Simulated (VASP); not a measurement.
# Ga16O25 (a cell with a defect) in VASP: notebook

Aim: see how the results for Ga16O25 (a cell with a defect) move with the level of theory and the settings. Levels: HSE06, PBE. Tasks: single point, relaxation of the atoms.

All numbers are computed with VASP 6.6.1; they aren't measurements. Logs are shortened: lines on timing, memory, paths and dates and some standing lists are left out, and cuts for length are marked.

### 1 The cell of the first run

The cell holds a defect, 41 atoms: a = 5.399 Å, b = 10.798 Å, c = 10.798 Å, α = 55.86°, β = 55.86°, γ = 55.86°.

### 2 Single point, HSE06

The input, POSCAR:

```
Ga16O25
1.0
    2.5289754451      1.4601046709      4.5413080054
   -5.0579508901      2.9202093417      9.0826160107
    0.0000000000     -5.8404185822      9.0826160433
Ga O
16 25
Direct
    0.8845487981      0.4271316963      0.4297866138
    0.6764849436      0.3101780507      0.3145557613
    0.1531567050      0.0693119307      0.0706424263
    0.3783131504      0.1722219889      0.1731269797
    0.8547120176      0.4208197870      0.9357344964
    0.6487261379      0.3232838657      0.8194698821
    0.1514808694      0.0717605308      0.5707660897
    0.3636045928      0.1818347775      0.6750746795
    0.8574157308      0.9256188673      0.4273001147
    0.6416467071      0.8212217032      0.3241147970
    0.1345168199      0.5687335405      0.0701112696
    0.3438741939      0.6846991885      0.1637673317
    0.8578119228      0.9302514883      0.9248358842
    0.6420106318      0.8281128646      0.8195352927
    0.1142272157      0.5784891045      0.5994042498
    0.3528098975      0.6835484187      0.6811713504
    0.7621974618      0.2201505960      0.0250487877
    0.4527391847      0.0257897769      0.3733155224
    0.0914669055      0.3642586336      0.2161224257
    0.2703311364      0.2734896795      0.4708989483
    0.9609994415      0.1178475124      0.2741369668
    0.5512050465      0.4719572262      0.1244893268
    0.7621096687      0.2209142418      0.5262314192
    0.4499955772      0.0284450087      0.8727875318
    0.0506273602      0.3728811706      0.7314698339
    0.2587772240      0.2745301129      0.9719670116
    0.9518890182      0.1269395808      0.7742770728
    0.5571823893      0.4757059319      0.6214842916
    0.7454479415      0.7268240379      0.0210030696
    0.2316360650      0.5625841202      0.4119842324
    0.0553304872      0.8753373910      0.2199217633
    0.2460114646      0.7784732757      0.4777510672
    0.9348948830      0.6320546218      0.2630875292
    0.5592640574      0.9720080221      0.1235019869
    0.7282974283      0.7325967778      0.5344260728
    0.4478443796      0.5263448706      0.8736512838
    0.0496755306      0.8785345208      0.7235107139
    0.2527738823      0.7783088759      0.9658617325
    0.9434081374      0.6234393697      0.7863981866
    0.5566057936      0.9755199333      0.6230453112
    0.5763795647      0.5040562426      0.3324665555
```

The input, INCAR.step1:

```
PREC = Accurate ; ENCUT = 520
EDIFF = 1E-5 ; ISMEAR = -1
SIGMA = 0.01 ; LREAL = Auto
LASPH = True ; NELM = 120
ALGO = Normal ; ISIF = 2
LWAVE = True ; GGA = PE
NBANDS = 205 ; GGA_COMPAT = False
ISYM = -1
```

The input, INCAR.step2:

```
PREC = Accurate ; ENCUT = 520
EDIFF = 1E-6 ; ISMEAR = -1
SIGMA = 0.01 ; LREAL = Auto
LASPH = True ; NELM = 120
ALGO = Normal ; ISIF = 2
LWAVE = False ; LCHARG = True
GGA = PE ; LHFCALC = True
HFSCREEN = 0.2079 ; PRECFOCK = Fast
LELF = True ; LVHAR = True
ISTART = 1 ; NBANDS = 205
GGA_COMPAT = False ; ISYM = -1
```

The input, KPOINTS:

```
explicit points
1
Reciprocal
  0.25000000   0.25000000   0.25000000 1
```

Potentials or basis: VASP PAW PBE potentials, release 64 (Ga_d, O).

Launch:

```
> cat potpaw_PBE.64/Ga_d/POTCAR potpaw_PBE.64/O/POTCAR > POTCAR
> cp INCAR.step1 INCAR
> mpirun -np 1 vasp_std > vasp.out
> cp INCAR.step2 INCAR
> mpirun -np 1 vasp_std > vasp.out
```

OUTCAR:

```text
PREC = Accurate
   ENCUT = 520
   EDIFF = 1E-6
   ISMEAR = -1
   LREAL = Auto
   LASPH = True
   NELM = 120
   ISIF = 2
   GGA = PE
   LHFCALC = True
   HFSCREEN = 0.2079
   PRECFOCK = Fast
   ISTART = 1
   ISYM = -1

 ion  position               nearest neighbor table
   1  0.885  0.427  0.430-  20 1.90  28 1.94  33 1.97  41 2.00  23 2.18  19 2.25
   2  0.676  0.310  0.315-  21 1.88  41 1.94  20 1.97  22 1.98  23 2.14  19 2.14
   3  0.153  0.069  0.071-  24 1.94  17 1.94  31 1.94  21 2.07  34 2.09  26 2.11   4 2.89
   4  0.378  0.172  0.173-  19 1.89  17 1.92  18 1.94  34 2.06  26 2.11  21 2.15   3 2.89
   5  0.855  0.421  0.936-  22 1.91  26 1.95  39 1.99  17 2.05  25 2.07  36 2.14  15 2.84   6 2.88

   6  0.649  0.323  0.819-  27 1.94  26 1.95  28 1.96  25 2.08  36 2.09  17 2.13   5 2.88
   7  0.151  0.072  0.571-  23 1.93  37 1.95  18 1.96  40 2.09  27 2.11  20 2.12   8 2.91
   8  0.364  0.182  0.675-  23 1.94  24 1.95  25 1.96  20 2.08  40 2.12  27 2.13   7 2.91
   9  0.857  0.926  0.427-  21 1.94  32 1.95  40 1.96  35 2.05  18 2.09  31 2.12  10 2.87
  10  0.642  0.821  0.324-  32 1.95  33 1.96  34 1.96  18 2.09  31 2.12  35 2.13   9 2.87
  11  0.135  0.569  0.070-  19 1.92  36 1.94  29 1.95  33 2.05  22 2.16  38 2.18  12 2.86
  12  0.344  0.685  0.164-  31 1.94  29 1.96  38 2.01  22 2.09  30 2.10  33 2.10  41 2.13  11 2.86
                            14 2.90
  13  0.858  0.930  0.925-  38 1.94  34 1.95  27 1.95  37 2.07  24 2.09  29 2.12  14 2.86
  14  0.642  0.828  0.820-  40 1.93  38 1.95  39 1.96  29 2.06  24 2.07  37 2.09  13 2.86  12 2.90

  15  0.114  0.578  0.599-  30 1.83  39 1.92  25 1.96  35 2.01  28 2.09  32 2.09  16 2.79   5 2.84

  16  0.353  0.684  0.681-  35 1.89  37 1.92  36 1.93  32 2.11  39 2.14  28 2.17  15 2.79
  17  0.762  0.220  0.025-   4 1.92   3 1.94   5 2.05   6 2.13
  18  0.453  0.026  0.373-   4 1.94   7 1.96   9 2.09  10 2.09
  19  0.091  0.364  0.216-   4 1.89  11 1.92   2 2.14   1 2.25
  20  0.270  0.273  0.471-   1 1.90   2 1.97   8 2.08   7 2.12
  21  0.961  0.118  0.274-   2 1.88   9 1.94   3 2.07   4 2.15
  22  0.551  0.472  0.124-   5 1.91   2 1.98  12 2.09  11 2.16
  23  0.762  0.221  0.526-   7 1.93   8 1.94   2 2.14   1 2.18
  24  0.450  0.028  0.873-   3 1.94   8 1.95  14 2.07  13 2.09
  25  0.051  0.373  0.731-   8 1.96  15 1.96   5 2.07   6 2.08
  26  0.259  0.275  0.972-   6 1.95   5 1.95   4 2.11   3 2.11
  27  0.952  0.127  0.774-   6 1.94  13 1.95   7 2.11   8 2.13
  28  0.557  0.476  0.621-   1 1.94   6 1.96  15 2.09  16 2.17
  29  0.745  0.727  0.021-  11 1.95  12 1.96  14 2.06  13 2.12
  30  0.232  0.563  0.412-  41 1.45  15 1.83  12 2.10
  31  0.055  0.875  0.220-   3 1.94  12 1.94   9 2.12  10 2.12
  32  0.246  0.778  0.478-   9 1.95  10 1.95  15 2.09  16 2.11
  33  0.935  0.632  0.263-  10 1.96   1 1.97  11 2.05  12 2.10
  34  0.559  0.972  0.124-  13 1.95  10 1.96   4 2.06   3 2.09
  35  0.728  0.733  0.534-  16 1.89  15 2.01   9 2.05  10 2.13
  36  0.448  0.526  0.874-  16 1.93  11 1.94   6 2.09   5 2.14
  37  0.050  0.879  0.724-  16 1.92   7 1.95  13 2.07  14 2.09
  38  0.253  0.778  0.966-  13 1.94  14 1.95  12 2.01  11 2.18
  39  0.943  0.623  0.786-  15 1.92  14 1.96   5 1.99  16 2.14
  40  0.557  0.976  0.623-  14 1.93   9 1.96   7 2.09   8 2.12
  41  0.576  0.504  0.332-  30 1.45   2 1.94   1 2.00  12 2.13

IMPORTANT INFORMATION: All symmetrisations will be switched off!
NOSYMM: (Re-)initialisation of all symmetry stuff for point group C_1.

----------------------------------------------------------------------------------------

                                     Primitive cell

  volume of cell :     402.4582

  direct lattice vectors                    reciprocal lattice vectors
     2.528975445  1.460104671  4.541308005     0.197708523  0.114147069  0.073400291
    -5.057950890  2.920209342  9.082616011    -0.098854262  0.057073535  0.036700146
     0.000000000 -5.840418582  9.082616043     0.000000000 -0.114147069  0.036700146

  length of vectors
     5.399175942 10.798351884 10.798351884     0.239803704  0.119901852  0.119901852

  position of ions in fractional coordinates (direct lattice)
     0.884548798  0.427131696  0.429786614
     0.676484944  0.310178051  0.314555761
     0.153156705  0.069311931  0.070642426
     0.378313150  0.172221989  0.173126980
     0.854712018  0.420819787  0.935734496
     0.648726138  0.323283866  0.819469882
[... 33 lines left out ...]
     0.556605794  0.975519933  0.623045311
     0.576379565  0.504056243  0.332466555

  ion indices of the primitive-cell ions
   primitive index   ion index
                 1           1
                 2           2
                 3           3
                 4           4
                 5           5
                 6           6
[... 33 lines left out ...]
                40          40
                41          41

----------------------------------------------------------------------------------------

 KPOINTS: explicit points

Read explicit list of k-points.

 Found      1 k-points:

 Following reciprocal coordinates:
            Coordinates               Weight
  0.250000  0.250000  0.250000      1.000000
   k-points           NKPTS =      1   k-points in BZ     NKDIM =      1   number of bands    NBANDS=    205
   number of dos      NEDOS =    301   number of ions     NIONS =     41
   total plane-waves  NPLWV = 256000
   dimension x,y,z NGX =    40 NGY =   80 NGZ =   80
   dimension x,y,z NGXF=    80 NGYF=  160 NGZF=  160
   ions per type =              16  25
   NGX,Y,Z   is equivalent  to a cutoff of  12.32, 12.32, 12.32 a.u.
   NGXF,Y,Z  is equivalent  to a cutoff of  24.63, 24.63, 24.63 a.u.
 SYSTEM =  unknown system
   PREC   = accura    normal or accurate (medium, high low for compatibility)
   ISTART =      1    job   : 0-new  1-cont  2-samecut
   ICHARG =      0    charge: 1-file 2-atom 10-const
   ISPIN  =      1    spin polarized calculation?
   LNONCOLLINEAR =      F non collinear calculations
   LSORBIT =      F    spin-orbit coupling
   LASPH  =      T    aspherical Exc in radial PAW
   ENCUT  =  520.0 eV  38.22 Ry    6.18 a.u.  10.04 20.08 20.08*2*pi/ulx,y,z
   NELM   =    120;   NELMIN=  2; NELMDL=  0     # of ELM steps
   EDIFF  = 0.1E-05   stopping-criterion for ELM
   LREAL  =      T    real-space projection
   EDIFFG = 0.1E-04   stopping-criterion for IOM
   NSW    =      0    number of steps for IOM
   IBRION =     -1    ionic relax: 0-MD 1-quasi-New 2-CG
   NFREE  =      0    steps in history (QN), initial steepest desc. (CG)
   ISIF   =      2    stress and relaxation
   ISYM   =     -1    0-nonsym 1-usesym 2-fastsym
   POTIM  = 0.5000    time-step for ionic-motion
   TEBEG  =    0.0;   TEEND  =   0.0 temperature during run
   PSTRESS=    0.0 pullay stress
   NELECT =     358.0000    total number of electrons
   NUPDOWN=      -1.0000    fix difference up-down
   EMIN   =  10.00;   EMAX   =-10.00  energy-range for DOS
   EFERMI =   0.00;   METHOD = LEGACY
   ISMEAR =    -1;   SIGMA  =   0.01  broadening in eV -4-tet -1-fermi 0-gaus
   EFERMI_NEDOS =   21; number of points for ismear=-14 and -15
   IALGO  =     38    algorithm
   IMIX   =      1    mixing-type and parameters
     AMIX     =   0.40;   BMIX     =  1.00
     AMIX_MAG =   1.60;   BMIX_MAG =  1.00
  volume/ion in A,a.u.               =       9.82        66.24
  Fermi-wavevector in a.u.,A,eV,Ry     =   1.574450  2.975279 33.727389  2.478893
  Thomas-Fermi vector in A             =   2.675583
   LORBIT       =      0    0 simple, 1 ext, 2 COOP (PROOUT), +10 PAW based schemes
   GGA     = PE    functional components
   LHFCALC =     T    Hartree Fock is set to
   PRECFOCK=fast      Normal, Fast or Accurate (Low or Medium for compatibility)
   ENCUT4O =  -1.0   cutoff for four orbital integrals eV
   NKREDX  =     1    reduce k-point grid by
   NKREDY  =     1    reduce k-point grid by
   NKREDZ  =     1    reduce k-point grid by
   AEXX    =    0.2500 exact exchange contribution
   HFSCREEN=    0.2079 screening length (either q_TF or 0.3 A-1)
   HFSCREENC=   0.2079 screening length for correlation (either q_TF or 0.3 A-1)
   ENCUTFOCK=  -1.0 apply spherical cutoff to Coloumb kernel
   IVDW    =     0    specifies the selected vdW correction
   LEPSILON=     F    determine dielectric tensor
   LRPA    =     F    only Hartree local field effects (RPA)
 non-spin polarized calculation
  energy-cutoff  :      520.00
  volume of cell :      402.46
 maximum number of plane-waves:     10836
 NGX is ok and might be reduce to    40

 number of electron     358.0000006 magnetization

 Free energy of the ion-electron system (eV)
  ---------------------------------------------------
  ext. energy  EPLUGINS =         0.00000000
  ---------------------------------------------------
  free energy    TOTEN  =      -304.39603939 eV

  energy without entropy =     -304.39603939  energy(sigma->0) =     -304.39603939

 E-fermi :   3.9200     XC(G=0):  -9.8461

 val. band max:        3.6536204161   @ k =   0.2500   0.2500   0.2500
 cond. band min:       8.4024820215   @ k =   0.2500   0.2500   0.2500
 fundamental gap:      4.7488616055
 Fermi energy:         3.9200441537

 k-point     1 :       0.2500    0.2500    0.2500
  band No.  band energies     occupation
      1     -20.1342      2.00000
      2     -17.0676      2.00000
      3     -16.4266      2.00000
      4     -16.3330      2.00000
      5     -16.2657      2.00000
      6     -16.2441      2.00000
[... 183 lines left out ...]
    190      11.8307      0.00000
    191      11.9108      0.00000
 [bands above 191 left out]

------------------------ aborting loop because EDIFF is reached ----------------------------------------

  FORCE on cell =-STRESS in cart. coord.  units (eV):
  Direction    XX          YY          ZZ          XY          YZ          ZX
  --------------------------------------------------------------------------------------
  -------------------------------------------------------------------------------------
  Total       -8.6884667    -10.7470834    -10.0573969      1.3154880     -3.5321296     -0.9047642
  in kB      -34.5885953    -42.7839031    -40.0382763      5.2369290    -14.0613303     -3.6018465
  external PRESSURE =     -39.1369249 kB  Pullay stress =       0.0000000 kB

 VOLUME and BASIS-vectors are now :
 -----------------------------------------------------------------------------
  energy-cutoff  :      520.00
  volume of cell :      402.46
      direct lattice vectors                 reciprocal lattice vectors
     2.528975445  1.460104671  4.541308005     0.197708523  0.114147069  0.073400291
    -5.057950890  2.920209342  9.082616011    -0.098854262  0.057073535  0.036700146
     0.000000000 -5.840418582  9.082616043     0.000000000 -0.114147069  0.036700146

 POSITION                                       TOTAL-FORCE (eV/Angst)
 -----------------------------------------------------------------------------------
      0.07659      0.02871     11.80007        -0.016024      0.064610     -0.084880
      0.14195      0.05639      8.74634        -0.014574      0.026861      0.083887
      0.03675      0.01345      1.96668         0.007714     -0.010816      0.018274
      0.08565      0.04417      4.85471        -0.045544      0.000954      0.033334
      0.03306     -2.98823     16.20257        -0.001462     -0.038386     -0.042837
      0.00546     -2.89478     13.32526         0.028428     -0.026482      0.043920
[... 33 lines left out ...]
     -3.52649      0.02258     17.04687         0.057084     -0.040814     -0.017382
     -1.09184      0.37178     10.21533        -0.502624     -0.498147     -0.170424
 -----------------------------------------------------------------------------------
    total drift:                                0.008263     -0.017362     -0.015248

  FREE ENERGIE OF THE ION-ELECTRON SYSTEM (eV)
  ---------------------------------------------------
  free  energy   TOTEN  =      -304.3960393920 eV

  energy  without entropy=     -304.3960393920  energy(sigma->0) =     -304.39603939
```

Wall time 35 min (1 thread of Intel Xeon 6975P-C (Granite Rapids), shared host); peak memory 0.87 GiB.

Results:

* Free energy: -304.3960 eV
* Pressure: -3.9 GPa
* Largest force: 0.810 eV/Å
* Band gap on the k mesh: 4.75 eV

Forces in eV/Å, atoms in the order of the input:
```
Ga  -0.016  0.065 -0.085
Ga  -0.015  0.027  0.084
Ga   0.008 -0.011  0.018
Ga  -0.046  0.001  0.033
Ga  -0.001 -0.038 -0.043
Ga   0.028 -0.026  0.044
Ga   0.001  0.004  0.006
Ga   0.020 -0.013 -0.030
Ga  -0.031 -0.017 -0.043
Ga   0.005  0.036  0.013
Ga   0.009 -0.073  0.022
Ga  -0.048  0.037 -0.066
Ga   0.004  0.000 -0.028
Ga  -0.016 -0.010  0.046
Ga  -0.039  0.007 -0.052
Ga  -0.018  0.034  0.057
O    0.017 -0.030  0.031
O   -0.016  0.007  0.001
O    0.069  0.108 -0.088
O   -0.086  0.025  0.010
O   -0.092 -0.060  0.003
O    0.096  0.049  0.001
O    0.041 -0.055  0.008
O   -0.037  0.004  0.009
O   -0.023  0.029  0.006
O   -0.024  0.042  0.000
O   -0.040 -0.050  0.008
O    0.056 -0.004 -0.040
O    0.025 -0.012 -0.039
O    0.630  0.386  0.332
O    0.030  0.060 -0.034
O   -0.004 -0.007 -0.023
O    0.043 -0.061  0.076
O    0.012  0.008  0.006
O   -0.061 -0.077  0.009
O   -0.078  0.013 -0.012
O    0.044  0.037 -0.020
O   -0.030  0.004  0.077
O    0.027  0.101 -0.111
O    0.057 -0.041 -0.017
O   -0.503 -0.498 -0.170
```

Caveat: the PAW data sets were made with another functional, which shifts forces and pressure a little.

(Continued in part 2 of 2.)
